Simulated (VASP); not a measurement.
# B (P4/mmm) in VASP: further runs

Aim: see how the results for B move with the level of theory and the settings. Levels: B3LYP, PBE-based screened hybrid with 30 % exact exchange, PBE0, PBE-based screened hybrid with 25 % exact exchange. Tasks: single point.

All numbers are computed with VASP 6.6.1; they aren't measurements. Logs are shortened: lines on timing, memory, paths and dates and some standing lists are left out, and cuts for length are marked.

## 1. The cell of the first run

It takes space group P4/mmm (No. 123, tetragonal). Conventional cell: a = 2.346 Å, b = 2.346 Å, c = 1.586 Å, α = 90.00°, β = 90.00°, γ = 90.00°. B (site symmetry 4/mmm) has 2 B at 1.59 Å within 2.1 Å.

## 2. Single point, B3LYP

POSCAR reads:

```
B
1.0
    2.3461100000      0.0000000000      0.0000000000
    0.0000000000      2.3461100000      0.0000000000
    0.0000000000      0.0000000000      1.5857900000
B
1
Direct
    0.5000000000      0.5000000000      0.5000000000
```

INCAR.step1 reads:

```
ALGO = Normal
EDIFF = 1E-5
ENCUT = 420
GGA = PE
GGA_COMPAT = F
ISIF = 2
ISMEAR = -1
LASPH = T
LCHARG = F
LREAL = F
LWAVE = T
NBANDS = 8
NELM = 120
PREC = Accurate
SIGMA = 0.05
```

INCAR.step2 reads:

```
AEXX = 0.2
AGGAC = 0.81
AGGAX = 0.72
ALDAC = 0.19
ALGO = Normal
EDIFF = 1E-6
ENCUT = 420
GGA = B3
GGA_COMPAT = F
ISIF = 2
ISMEAR = -1
ISTART = 1
LASPH = T
LCHARG = F
LHFCALC = T
LREAL = F
LWAVE = F
NBANDS = 8
NELM = 120
PREC = Accurate
PRECFOCK = Normal
SIGMA = 0.05
```

KPOINTS reads:

```
k-points
0
Gamma
  6 6 9
```

Potentials or basis: VASP PAW PBE potentials, release 64 (B).

Launch:

```bash
cat potpaw_PBE.64/B/POTCAR > POTCAR
cp INCAR.step1 INCAR
mpirun -np 1 vasp_std > vasp.out
cp INCAR.step2 INCAR
mpirun -np 1 vasp_std > vasp.out
```

OUTCAR:

```text
AEXX = 0.2
   EDIFF = 1E-6
   ENCUT = 420
   GGA = B3
   ISIF = 2
   ISMEAR = -1
   ISTART = 1
   LASPH = T
   LHFCALC = T
   LREAL = F
   NELM = 120
   PREC = Accurate
   PRECFOCK = Normal

 ion  position               nearest neighbor table
   1  0.500  0.500  0.500-

  LATTYP: Found a simple tetragonal cell.
 ALAT       =     2.3461100000
 C/A-ratio  =     0.6759231238

  Lattice vectors:

 A1 = (   2.3461100000,   0.0000000000,   0.0000000000)
 A2 = (   0.0000000000,   2.3461100000,   0.0000000000)
 A3 = (   0.0000000000,   0.0000000000,   1.5857900000)

Analysis of symmetry for initial positions (statically):
=====================================================================
 Subroutine PRICEL returns:
 Original cell was already a primitive cell.

 Routine SETGRP: Setting up the symmetry group for a
 simple tetragonal supercell.

 Subroutine GETGRP returns: Found 16 space group operations
 (whereof 16 operations were pure point group operations)
 out of a pool of 16 trial point group operations.

The static configuration has the point symmetry D_4h.

Analysis of symmetry for dynamics (positions and initial velocities):
=====================================================================
 Subroutine PRICEL returns:
 Original cell was already a primitive cell.

 Routine SETGRP: Setting up the symmetry group for a
 simple tetragonal supercell.

 Subroutine GETGRP returns: Found 16 space group operations
 (whereof 16 operations were pure point group operations)
 out of a pool of 16 trial point group operations.

The dynamic configuration has the point symmetry D_4h.

 Subroutine INISYM returns: Found 16 space group operations
 (whereof 16 operations are pure point group operations),
 and found     1 'primitive' translations

----------------------------------------------------------------------------------------

                                     Primitive cell

  volume of cell :       8.7286

  direct lattice vectors                    reciprocal lattice vectors
     2.346110000  0.000000000  0.000000000     0.426237474  0.000000000  0.000000000
     0.000000000  2.346110000  0.000000000     0.000000000  0.426237474  0.000000000
     0.000000000  0.000000000  1.585790000     0.000000000  0.000000000  0.630600521

  length of vectors
     2.346110000  2.346110000  1.585790000     0.426237474  0.426237474  0.630600521

  position of ions in fractional coordinates (direct lattice)
     0.500000000  0.500000000  0.500000000

  ion indices of the primitive-cell ions
   primitive index   ion index
                 1           1

----------------------------------------------------------------------------------------

 KPOINTS: k-points

Automatic generation of k-mesh.
 Grid dimensions read from file:
 generate k-points for:    6    6    9

 Generating k-lattice:

  Cartesian coordinates                     Fractional coordinates (reciprocal lattice)
     0.071039579  0.000000000  0.000000000     0.166666667  0.000000000  0.000000000
     0.000000000  0.071039579  0.000000000     0.000000000  0.166666667  0.000000000
     0.000000000  0.000000000  0.070066725     0.000000000  0.000000000  0.111111111

  Length of vectors
     0.071039579  0.071039579  0.070066725

  Shift w.r.t. Gamma in fractional coordinates (k-lattice)
     0.000000000  0.000000000  0.000000000

 Subroutine IBZKPT returns following result:
 ===========================================

 Found     50 irreducible k-points:

 Following reciprocal coordinates:
            Coordinates               Weight
  0.000000  0.000000  0.000000      1.000000
  0.166667  0.000000  0.000000      4.000000
  0.333333  0.000000  0.000000      4.000000
  0.500000  0.000000  0.000000      2.000000
  0.166667  0.166667  0.000000      4.000000
  0.333333  0.166667  0.000000      8.000000
[... 16 lines left out ...]
  0.333333  0.000000  0.222222      8.000000
  0.500000  0.000000  0.222222      4.000000
 [... further k-points ...]
   k-points           NKPTS =     50   k-points in BZ     NKDIM =    324   number of bands    NBANDS=      8
   number of dos      NEDOS =    301   number of ions     NIONS =      1
   total plane-waves  NPLWV =   3072
   dimension x,y,z NGX =    16 NGY =   16 NGZ =   12
   dimension x,y,z NGXF=    32 NGYF=   32 NGZF=   24
   ions per type =               1
   NGX,Y,Z   is equivalent  to a cutoff of  11.34, 11.34, 12.58 a.u.
   NGXF,Y,Z  is equivalent  to a cutoff of  22.68, 22.68, 25.16 a.u.
 SYSTEM =  unknown system
   PREC   = accura    normal or accurate (medium, high low for compatibility)
   ISTART =      1    job   : 0-new  1-cont  2-samecut
   ICHARG =      0    charge: 1-file 2-atom 10-const
   ISPIN  =      1    spin polarized calculation?
   LNONCOLLINEAR =      F non collinear calculations
   LSORBIT =      F    spin-orbit coupling
   LASPH  =      T    aspherical Exc in radial PAW
   ENCUT  =  420.0 eV  30.87 Ry    5.56 a.u.   3.92  3.92  2.65*2*pi/ulx,y,z
   NELM   =    120;   NELMIN=  2; NELMDL=  0     # of ELM steps
   EDIFF  = 0.1E-05   stopping-criterion for ELM
   LREAL  =      F    real-space projection
   EDIFFG = 0.1E-04   stopping-criterion for IOM
   NSW    =      0    number of steps for IOM
   IBRION =     -1    ionic relax: 0-MD 1-quasi-New 2-CG
   NFREE  =      0    steps in history (QN), initial steepest desc. (CG)
   ISIF   =      2    stress and relaxation
   ISYM   =      3    0-nonsym 1-usesym 2-fastsym
   POTIM  = 0.5000    time-step for ionic-motion
   TEBEG  =    0.0;   TEEND  =   0.0 temperature during run
   PSTRESS=    0.0 pullay stress
   NELECT =       3.0000    total number of electrons
   NUPDOWN=      -1.0000    fix difference up-down
   EMIN   =  10.00;   EMAX   =-10.00  energy-range for DOS
   EFERMI =   0.00;   METHOD = LEGACY
   ISMEAR =    -1;   SIGMA  =   0.05  broadening in eV -4-tet -1-fermi 0-gaus
   EFERMI_NEDOS =   21; number of points for ismear=-14 and -15
   IALGO  =     38    algorithm
   IMIX   =      1    mixing-type and parameters
     AMIX     =   0.40;   BMIX     =  1.00
     AMIX_MAG =   1.60;   BMIX_MAG =  1.00
  volume/ion in A,a.u.               =       8.73        58.90
  Fermi-wavevector in a.u.,A,eV,Ry     =   1.146747  2.167038 17.892065  1.315030
  Thomas-Fermi vector in A             =   2.283430
   LORBIT       =      0    0 simple, 1 ext, 2 COOP (PROOUT), +10 PAW based schemes
   GGA     = B3    functional components
   LHFCALC =     T    Hartree Fock is set to
   PRECFOCK=normal    Normal, Fast or Accurate (Low or Medium for compatibility)
   ENCUT4O =  -1.0   cutoff for four orbital integrals eV
   NKREDX  =     1    reduce k-point grid by
   NKREDY  =     1    reduce k-point grid by
   NKREDZ  =     1    reduce k-point grid by
   AEXX    =    0.2000 exact exchange contribution
   HFSCREEN=    0.0000 screening length (either q_TF or 0.3 A-1)
   HFSCREENC=   0.0000 screening length for correlation (either q_TF or 0.3 A-1)
   ENCUTFOCK=  -1.0 apply spherical cutoff to Coloumb kernel
   IVDW    =     0    specifies the selected vdW correction
   LEPSILON=     F    determine dielectric tensor
   LRPA    =     F    only Hartree local field effects (RPA)
 non-spin polarized calculation
  energy-cutoff  :      420.00
  volume of cell :        8.73
 maximum number of plane-waves:       188
 NGX is ok and might be reduce to    16

 number of electron       3.0000000 magnetization

 Free energy of the ion-electron system (eV)
  ---------------------------------------------------
  ext. energy  EPLUGINS =         0.00000000
  ---------------------------------------------------
  free energy    TOTEN  =        -6.01881996 eV

  energy without entropy =       -6.01742166  energy(sigma->0) =       -6.01812081

 E-fermi :   5.1764     XC(G=0):  -8.6712

 val. band max:        4.6274165168   @ k =   0.5000   0.1667   0.3333
 cond. band min:       5.2314176257   @ k =   0.5000   0.3333   0.1111
 fundamental gap:      0.6040011090
 Fermi energy:         5.1763584314

 k-point     1 :       0.0000    0.0000    0.0000
  band No.  band energies     occupation
      1     -10.5554      2.00000
      2      10.6591      0.00000
      3      10.6591      0.00000
      4      20.7751      0.00000
      5      21.8835      0.00000
      6      33.0871      0.00000
      7      42.6924      0.00000
      8      42.6924      0.00000

 k-point     2 :       0.1667    0.0000    0.0000
  band No.  band energies     occupation
      1      -9.8928      2.00000
      2       6.8404      0.00000
      3      11.0680      0.00000
      4      22.0276      0.00000
      5      25.5151      0.00000
      6      33.2658      0.00000
      7      36.3093      0.00000
      8      38.7828      0.00000

 k-point     3 :       0.3333    0.0000    0.0000
  band No.  band energies     occupation
      1      -7.9365      2.00000
      2       0.6125      2.00000
      3      12.0144      0.00000
      4      23.8086      0.00000
      5      29.1478      0.00000
      6      31.1176      0.00000
      7      33.6424      0.00000
      8      38.6166      0.00000

 k-point     4 :       0.5000    0.0000    0.0000
  band No.  band energies     occupation
      1      -5.5701      2.00000
      2      -3.1431      2.00000
      3      12.5793      0.00000
      4      26.3992      0.00000
      5      26.7181      0.00000
      6      29.1250      0.00000
      7      33.8416      0.00000
      8      44.2336      0.00000

 k-point     5 :       0.1667    0.1667    0.0000
  band No.  band energies     occupation
      1      -9.2340      2.00000
      2       6.7225      0.00000
      3       8.0697      0.00000
      4      24.2788      0.00000
      5      26.8257      0.00000
      6      31.9753      0.00000
      7      33.4388      0.00000
      8      44.5687      0.00000

 k-point     6 :       0.3333    0.1667    0.0000
  band No.  band energies     occupation
      1      -7.2925      2.00000
      2       1.1562      2.00000
      3       8.8239      0.00000
      4      21.8551      0.00000
      5      29.4812      0.00000
      6      33.8028      0.00000
      7      35.0053      0.00000
      8      42.3974      0.00000

 k-point     7 :       0.5000    0.1667    0.0000
  band No.  band energies     occupation
      1      -4.9639      2.00000
      2      -2.5101      2.00000
      3       9.6809      0.00000
      4      20.0570      0.00000
      5      30.2434      0.00000
      6      33.9950      0.00000
      7      36.4045      0.00000
      8      45.5193      0.00000
[... 133 lines left out ...]
 k-point    20 :       0.5000    0.5000    0.1111
  band No.  band energies     occupation
      1      -0.1612      2.00000
      2       1.1597      2.00000
      3       1.1597      2.00000
      4      12.1713      0.00000
      5      31.5818      0.00000
      6      42.2295      0.00000
      7      42.2295      0.00000
      8      53.7698      0.00000

 k-point    21 :       0.0000    0.0000    0.2222
  band No.  band energies     occupation
      1      -8.2129      2.00000
      2      13.3608      0.00000
      3      13.3608      0.00000
      4      17.4434      0.00000
      5      23.8010      0.00000
      6      28.8520      0.00000
      7      43.8742      0.00000
      8      43.8742      0.00000

 k-point    22 :       0.1667    0.0000    0.2222
  band No.  band energies     occupation
      1      -7.5688      2.00000
      2       9.3231      0.00000
      3      13.7551      0.00000
      4      18.9041      0.00000
      5      26.9314      0.00000
      6      29.1972      0.00000
      7      38.9426      0.00000
      8      42.3663      0.00000

 k-point    23 :       0.3333    0.0000    0.2222
  band No.  band energies     occupation
      1      -5.7121      2.00000
      2       3.3240      2.00000
      3      14.6605      0.00000
      4      20.3262      0.00000
      5      28.7498      0.00000
      6      32.1006      0.00000
      7      34.0235      0.00000
      8      38.4401      0.00000

 k-point    24 :       0.5000    0.0000    0.2222
  band No.  band energies     occupation
      1      -3.7799      2.00000
      2       0.0277      2.00000
      3      15.1939      0.00000
      4      21.0744      0.00000
      5      28.8092      0.00000
      6      32.1081      0.00000
      7      33.0751      0.00000
      8      36.7103      0.00000

 [... further k-points ...]

------------------------ aborting loop because EDIFF is reached ----------------------------------------

  FORCE on cell =-STRESS in cart. coord.  units (eV):
  Direction    XX          YY          ZZ          XY          YZ          ZX
  --------------------------------------------------------------------------------------
  -------------------------------------------------------------------------------------
  Total        0.4448420      0.4448420     -0.6240806      0.0000000      0.0000000      0.0000000
  in kB       81.6533404     81.6533404   -114.5536252      0.0000000      0.0000000      0.0000000
  external PRESSURE =      16.2510185 kB  Pullay stress =       0.0000000 kB

 VOLUME and BASIS-vectors are now :
 -----------------------------------------------------------------------------
  energy-cutoff  :      420.00
  volume of cell :        8.73
      direct lattice vectors                 reciprocal lattice vectors
     2.346110000  0.000000000  0.000000000     0.426237474  0.000000000  0.000000000
     0.000000000  2.346110000  0.000000000     0.000000000  0.426237474  0.000000000
     0.000000000  0.000000000  1.585790000     0.000000000  0.000000000  0.630600521

 POSITION                                       TOTAL-FORCE (eV/Angst)
 -----------------------------------------------------------------------------------
      1.17305      1.17305      0.79290         0.000000      0.000000      0.000000
 -----------------------------------------------------------------------------------
    total drift:                                0.000000     -0.000000     -0.000000

  FREE ENERGIE OF THE ION-ELECTRON SYSTEM (eV)
  ---------------------------------------------------
  free  energy   TOTEN  =        -6.0188199630 eV

  energy  without entropy=       -6.0174216608  energy(sigma->0) =       -6.01812081
```

Run time: 2 min. Hardware: 1 thread of Intel Xeon (Emerald Rapids), shared host; peak memory 0.11 GiB.

What came out:

```yaml
Free_energy: -6.0188 eV
Pressure: 1.6 GPa
Band_gap_on_the_k_mesh: zero (an odd number of electrons rules out a gap without spin polarisation)
```

Stress tensor (GPa, compression positive):
```
  8.17   0.00   0.00
  0.00   8.17   0.00
  0.00   0.00 -11.46
```

Levels at points of the mesh, in eV from the Fermi level:
```tsv
k point	band 1	band 2	band 3	band 4	band 5	band 6
(0.00, 0.00, 0.00)	-15.73	5.48	5.48	15.60	16.71	27.91
(0.50, 0.00, 0.00)	-10.75	-8.32	7.40	21.22	21.54	23.95
(0.50, 0.50, 0.00)	-5.61	-4.84	-4.84	6.23	29.31	37.47
```

Caveat: the k points lie up to 0.45 Å⁻¹ apart, too coarse for converged energies and pressures of a metal; the PAW data sets were made with another functional, which shifts forces and pressure a little; an odd number of electrons without spin polarisation forces a metal; a magnetic or distorted state may lie lower.

## 3. Single point, PBE-based screened hybrid with 30 % exact exchange

POSCAR is that of step 2.

INCAR.step1 is that of step 2.

Changes to INCAR.step2 since step 2:

```diff
@@ -1,5 +1,2 @@
-AEXX = 0.2
-AGGAC = 0.81
-AGGAX = 0.72
-ALDAC = 0.19
+AEXX = 0.3
 ALGO = Normal
@@ -7,4 +4,5 @@
 ENCUT = 420
-GGA = B3
+GGA = PE
 GGA_COMPAT = F
+HFSCREEN = 0.2
 ISIF = 2
```

KPOINTS reads:

```
k-points
0
Gamma
  6 6 8
```

Potentials or basis: VASP PAW PBE potentials, release 64 (B).

Launch:

```bash
cat potpaw_PBE.64/B/POTCAR > POTCAR
cp INCAR.step1 INCAR
mpirun -np 1 vasp_std > vasp.out
cp INCAR.step2 INCAR
mpirun -np 1 vasp_std > vasp.out
```

OUTCAR:

```text
AEXX = 0.3
   EDIFF = 1E-6
   ENCUT = 420
   GGA = PE
   HFSCREEN = 0.2
   ISIF = 2
   ISMEAR = -1
   ISTART = 1
   LASPH = T
   LHFCALC = T
   LREAL = F
   NELM = 120
   PREC = Accurate
   PRECFOCK = Normal

 ion  position               nearest neighbor table
   1  0.500  0.500  0.500-

  LATTYP: Found a simple tetragonal cell.
 ALAT       =     2.3461100000
 C/A-ratio  =     0.6759231238

  Lattice vectors:

 A1 = (   2.3461100000,   0.0000000000,   0.0000000000)
 A2 = (   0.0000000000,   2.3461100000,   0.0000000000)
 A3 = (   0.0000000000,   0.0000000000,   1.5857900000)

Analysis of symmetry for initial positions (statically):
=====================================================================
 Subroutine PRICEL returns:
 Original cell was already a primitive cell.

 Routine SETGRP: Setting up the symmetry group for a
 simple tetragonal supercell.

 Subroutine GETGRP returns: Found 16 space group operations
 (whereof 16 operations were pure point group operations)
 out of a pool of 16 trial point group operations.

[... 168 lines left out ...]
 E-fermi :   4.6629     XC(G=0):  -8.6927

 val. band max:        4.6053215988   @ k =   0.3333   0.3333   0.1250
 cond. band min:       5.1442554513   @ k =   0.5000   0.3333   0.1250
 fundamental gap:      0.5389338525
 Fermi energy:         4.6628511767

 k-point     1 :       0.0000    0.0000    0.0000
  band No.  band energies     occupation
      1     -11.3734      2.00000
      2      10.5872      0.00000
      3      10.5872      0.00000
      4      20.2730      0.00000
      5      21.4043      0.00000
      6      33.6920      0.00000
      7      42.4563      0.00000
      8      42.4563      0.00000
[... 243 lines left out ...]
 k-point    24 :       0.5000    0.0000    0.2500
  band No.  band energies     occupation
      1      -3.7058      2.00000
      2       0.6168      2.00000
      3      16.0204      0.00000
      4      19.9770      0.00000
      5      28.5707      0.00000
      6      32.5066      0.00000
      7      33.2112      0.00000
      8      34.5467      0.00000

 [... further k-points ...]

------------------------ aborting loop because EDIFF is reached ----------------------------------------

  FORCE on cell =-STRESS in cart. coord.  units (eV):
  Direction    XX          YY          ZZ          XY          YZ          ZX
  --------------------------------------------------------------------------------------
  -------------------------------------------------------------------------------------
  Total        0.0846348      0.0846348     -0.3989446      0.0000000      0.0000000      0.0000000
  in kB       15.5352012     15.5352012    -73.2285991      0.0000000      0.0000000      0.0000000
  external PRESSURE =     -14.0527322 kB  Pullay stress =       0.0000000 kB

 VOLUME and BASIS-vectors are now :
 -----------------------------------------------------------------------------
  energy-cutoff  :      420.00
  volume of cell :        8.73
      direct lattice vectors                 reciprocal lattice vectors
     2.346110000  0.000000000  0.000000000     0.426237474  0.000000000  0.000000000
     0.000000000  2.346110000  0.000000000     0.000000000  0.426237474  0.000000000
     0.000000000  0.000000000  1.585790000     0.000000000  0.000000000  0.630600521

 POSITION                                       TOTAL-FORCE (eV/Angst)
 -----------------------------------------------------------------------------------
      1.17305      1.17305      0.79290         0.000000      0.000000      0.000000
 -----------------------------------------------------------------------------------
    total drift:                                0.000000     -0.000007      0.000005

  FREE ENERGIE OF THE ION-ELECTRON SYSTEM (eV)
  ---------------------------------------------------
  free  energy   TOTEN  =        -6.3958718413 eV

  energy  without entropy=       -6.3921690675  energy(sigma->0) =       -6.39402045
```

It took 84 s on 1 thread of Intel Xeon (Emerald Rapids), shared host; peak memory 0.2 GiB.

What came out:

```
Free energy            : -6.3959 eV
Pressure               : -1.4 GPa
Band gap on the k mesh : zero (an odd number of electrons rules out a gap without spin polarisation)
```

Stress tensor (GPa, compression positive):
```
 1.55  0.00  0.00
 0.00  1.55  0.00
 0.00  0.00 -7.32
```

Caveat: the k points lie up to 0.50 Å⁻¹ apart, too coarse for converged energies and pressures of a metal; the PAW data sets were made with another functional, which shifts forces and pressure a little; an odd number of electrons without spin polarisation forces a metal; a magnetic or distorted state may lie lower.

[end of part 1 of 2]

The gap in the log of VASP goes by the Fermi energy; the results here count the filled bands.